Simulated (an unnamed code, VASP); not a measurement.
## Re: VASP beside the unnamed code

```
Re
1.0
     2.73919    0.00000    0.00000
    -1.36959    2.37221    0.00000
     0.00000    0.00000    4.41187
Re
2
Cartesian
  0.0000 1.5815 1.1030
  1.3696 0.7907 3.3089
```

Alike in both runs: task single point; functional LDA; k mesh 13 × 13 × 7; occupations fermi-dirac, width 0.1 eV; non-collinear spin, spin-orbit coupling.

|  | VASP | unnamed code |
| --- | --- | --- |
| version | VASP 6.6.1 | unnamed code |
| potentials or method | VASP PAW LDA potentials, release 64 (Re), cutoff 520 eV | plane waves (420 eV) with PAW, fully relativistic with spin-orbit coupling |
| valence electrons in the cell | 14 | 30 |

|  | VASP | unnamed code | unnamed code less VASP |
| --- | --- | --- | --- |
| net moment per atom (μB) | 0.00 | 0.00 | 0.000 |

LDA's correlation is that of Perdew and Zunger in VASP and of Perdew and Wang (1992) in the unnamed code. VASP's potentials hold 14 valence electrons a cell and the unnamed code's 30, so a difference there can come from the potentials and not from the codes.
